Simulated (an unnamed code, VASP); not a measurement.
# One calculation of CF2, two programs

```
C F
1.0
    15.00000    0.00000    0.00000
     0.00000   15.50000    0.00000
     0.00000    0.00000   16.00000
C F
1 2
Direct
  0.49944 0.49939 0.46645
  0.56971 0.50138 0.51573
  0.43085 0.49923 0.51782
```

Alike in both runs: functional PBE; dispersion D3(BJ); k mesh 1 × 1 × 1; occupations gaussian, width 0.005 eV; no spin polarisation.

The unnamed code relaxed the structure, and its values are those at the end. VASP's run is a single point on that final structure, the one shown.

|  | VASP | unnamed code |
| --- | --- | --- |
| version | VASP 6.6.1 | unnamed code |
| potentials or method | VASP PAW PBE potentials, release 64 (C_h, F_h) | scalar-relativistic, plane waves, PAW |
| plane-wave cutoff (eV) | 1010 | 420 |
| valence electrons in the cell | 18 | 18 |

```tsv
	VASP	unnamed code	unnamed code less VASP
gap on the k mesh at the Fermi level (eV)	3.60	3.60	+0.003
rms of the force components (eV/Å)	0.041	0.001	-0.0407
```
